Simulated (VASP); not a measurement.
ZrO2: single point with PBE

Crystal: ZrO2.

```
CELL_PARAMETERS angstrom
7.24162 7.24162 0.00000
-7.24162 7.24162 0.00000
0.00000 0.00000 10.56834
ATOMIC_POSITIONS crystal
Zr 0.00078 0.99837 0.00030
Zr 0.25063 0.24844 0.00030
Zr 0.00165 0.24947 0.25023
Zr 0.25170 0.99944 0.25029
Zr 0.00063 0.00056 0.50011
Zr 0.25070 0.25065 0.50018
Zr 0.99969 0.24952 0.75021
Zr 0.24964 0.99955 0.75023
Zr 0.00065 0.49840 0.00018
Zr 0.25067 0.74835 0.00018
Zr 0.00165 0.74937 0.25027
Zr 0.25170 0.49953 0.25029
Zr 0.00061 0.50057 0.50018
Zr 0.25063 0.75061 0.50028
Zr 0.99965 0.74958 0.75021
Zr 0.24965 0.49948 0.75015
Zr 0.50071 0.99842 0.00025
Zr 0.75074 0.24840 0.00026
Zr 0.50166 0.24949 0.25009
Zr 0.75168 0.99938 0.25021
Zr 0.50059 0.00067 0.50017
Zr 0.75062 0.25055 0.50024
Zr 0.49962 0.24952 0.75031
Zr 0.74968 0.99965 0.75020
Zr 0.50067 0.49842 0.00012
Zr 0.75076 0.74840 0.00014
Zr 0.50173 0.74946 0.25013
Zr 0.75163 0.49944 0.25021
Zr 0.50069 0.50064 0.50021
Zr 0.75054 0.75062 0.50035
Zr 0.49964 0.74961 0.75030
Zr 0.74965 0.49953 0.75013
O 0.12706 0.12486 0.15485
O 0.37682 0.37486 0.15476
O 0.12645 0.12457 0.40484
O 0.37635 0.37471 0.40476
O 0.12674 0.37441 0.34563
O 0.37678 0.12450 0.34565
O 0.12644 0.37460 0.09567
O 0.37675 0.12479 0.09564
O 0.12438 0.12422 0.65481
O 0.37454 0.37428 0.65477
O 0.12482 0.12456 0.90483
O 0.37475 0.37456 0.90477
O 0.12443 0.37474 0.84566
O 0.37445 0.12470 0.84568
O 0.12487 0.37446 0.59564
O 0.37473 0.12445 0.59568
O 0.12702 0.62486 0.15477
O 0.37713 0.87498 0.15482
O 0.12642 0.62458 0.40481
O 0.37620 0.87474 0.40481
O 0.12661 0.87447 0.34566
O 0.37677 0.62452 0.34563
O 0.12679 0.87470 0.09569
O 0.37669 0.62473 0.09562
O 0.12436 0.62422 0.65481
O 0.37430 0.87422 0.65481
O 0.12475 0.62457 0.90479
O 0.37496 0.87449 0.90482
O 0.12456 0.87469 0.84568
O 0.37439 0.62473 0.84560
O 0.12462 0.87437 0.59567
O 0.37472 0.62441 0.59561
O 0.62704 0.12481 0.15481
O 0.87676 0.37468 0.15477
O 0.62644 0.12454 0.40476
O 0.87647 0.37433 0.40478
O 0.62671 0.37438 0.34562
O 0.87690 0.12414 0.34563
O 0.62646 0.37457 0.09559
O 0.87668 0.12461 0.09564
O 0.62444 0.12442 0.65477
O 0.87453 0.37428 0.65478
O 0.62478 0.12468 0.90479
O 0.87472 0.37468 0.90476
O 0.62435 0.37490 0.84560
O 0.87440 0.12487 0.84566
O 0.62495 0.37462 0.59562
O 0.87472 0.12435 0.59564
O 0.62700 0.62480 0.15474
O 0.87706 0.87477 0.15482
O 0.62644 0.62456 0.40474
O 0.87634 0.87436 0.40482
O 0.62666 0.87440 0.34565
O 0.87690 0.62410 0.34563
O 0.62676 0.87467 0.09561
O 0.87665 0.62462 0.09563
O 0.62441 0.62439 0.65478
O 0.87427 0.87419 0.65482
O 0.62471 0.62472 0.90476
O 0.87493 0.87464 0.90480
O 0.62453 0.87484 0.84561
O 0.87435 0.62486 0.84561
O 0.62464 0.87452 0.59564
O 0.87469 0.62437 0.59560
```

| Quantity | Value |
| --- | --- |
| Program | VASP 6.6.1 |
| Task | single point |
| Functional | PBE |
| Potentials or basis | VASP PAW PBE potentials, release 64 (Zr_sv, O) |
| Cutoff | 600 eV |
| k mesh | 1 × 1 × 1 |
| Occupations | fermi-dirac, width 0.01 eV |
| Spin | no spin polarisation |

* Pressure: 0.8 GPa
* Largest force: 0.031 eV/Å
* Band gap on the k mesh: 4.02 eV

Forces on the atoms (eV/Å):
```
Zr  -0.002  0.001  0.000
Zr   0.000  0.003 -0.002
Zr  -0.003 -0.002  0.000
Zr  -0.002 -0.002  0.000
Zr   0.000 -0.002  0.000
Zr   0.002 -0.003  0.000
Zr   0.001  0.000 -0.003
Zr   0.001  0.000 -0.004
Zr  -0.002  0.003  0.001
Zr  -0.003  0.004  0.000
Zr  -0.001  0.000  0.001
Zr  -0.004 -0.002 -0.002
Zr   0.002 -0.002  0.000
Zr  -0.001  0.001 -0.001
Zr   0.003  0.000 -0.004
Zr  -0.001  0.001 -0.002
Zr   0.000  0.002  0.001
Zr  -0.001  0.002  0.001
Zr  -0.003  0.000  0.001
Zr  -0.002  0.001 -0.001
Zr   0.000 -0.002 -0.002
Zr   0.001  0.000 -0.003
Zr   0.002  0.000 -0.004
Zr   0.002 -0.003 -0.004
Zr  -0.003  0.002  0.003
Zr  -0.002  0.003  0.003
Zr  -0.004 -0.002  0.000
Zr  -0.003  0.000  0.000
Zr   0.000 -0.002 -0.001
Zr   0.001  0.000 -0.003
Zr   0.001  0.000 -0.005
Zr   0.002  0.003 -0.002
O   -0.001  0.001 -0.029
O    0.001  0.002 -0.027
O    0.000  0.002 -0.028
O    0.003  0.003 -0.028
O    0.000  0.002  0.028
O    0.000  0.002  0.027
O    0.003  0.003  0.027
O    0.002  0.000  0.029
O    0.001 -0.002 -0.028
O    0.001 -0.003 -0.029
O    0.000 -0.002 -0.028
O    0.001 -0.002 -0.027
O   -0.001 -0.001  0.029
O    0.000  0.000  0.029
O   -0.001 -0.003  0.029
O    0.000 -0.002  0.030
O    0.002  0.001 -0.027
O    0.001  0.000 -0.028
O    0.002  0.002 -0.028
O    0.004  0.002 -0.028
O    0.001  0.001  0.028
O    0.000  0.002  0.028
O    0.001  0.002  0.027
O    0.002  0.002  0.029
O    0.001 -0.001 -0.028
O    0.001 -0.001 -0.028
O    0.001 -0.001 -0.028
O    0.000 -0.003 -0.027
O   -0.001 -0.002  0.030
O    0.000 -0.002  0.029
O    0.000 -0.002  0.029
O    0.000 -0.002  0.031
O   -0.001  0.001 -0.029
O    0.002  0.003 -0.028
O    0.002  0.002 -0.028
O    0.001  0.002 -0.028
O    0.000  0.001  0.029
O   -0.002  0.001  0.027
O    0.001  0.003  0.028
O    0.001  0.003  0.027
O    0.001 -0.003 -0.028
O    0.001 -0.003 -0.028
O    0.000 -0.001 -0.027
O   -0.001 -0.002 -0.028
O   -0.001 -0.001  0.030
O   -0.001 -0.001  0.030
O    0.000 -0.004  0.031
O   -0.002 -0.002  0.030
O   -0.001  0.001 -0.028
O   -0.001  0.001 -0.029
O    0.001  0.001 -0.028
O    0.001  0.003 -0.028
O    0.000  0.001  0.029
O   -0.003  0.002  0.027
O    0.001  0.002  0.028
O    0.000  0.002  0.028
O   -0.001 -0.003 -0.028
O    0.001 -0.001 -0.028
O    0.000 -0.002 -0.028
O    0.000 -0.002 -0.027
O   -0.002 -0.002  0.031
O   -0.001 -0.001  0.029
O   -0.001 -0.002  0.031
O    0.000 -0.002  0.030
```

Stress tensor (GPa, compression positive):
```
0.48 0.00 0.00
0.00 0.49 0.00
0.00 0.00 1.31
```

Levels at points of the mesh, in eV from the valence-band top:
```tsv
k point	band 381	band 382	band 383	band 384	band 385	band 386	band 387	band 388
(0.00, 0.00, 0.00)	0.00	0.00	0.00	0.00	4.02	4.41	4.41	4.41
```

Run time: 41 min on 1 thread of Intel Xeon 8259CL, on a shared host, peak memory 1.2 GiB.

Caveat: the k points lie up to 0.61 Å⁻¹ apart; an odd mesh through Γ misses points on the zone boundary, where band edges can lie.
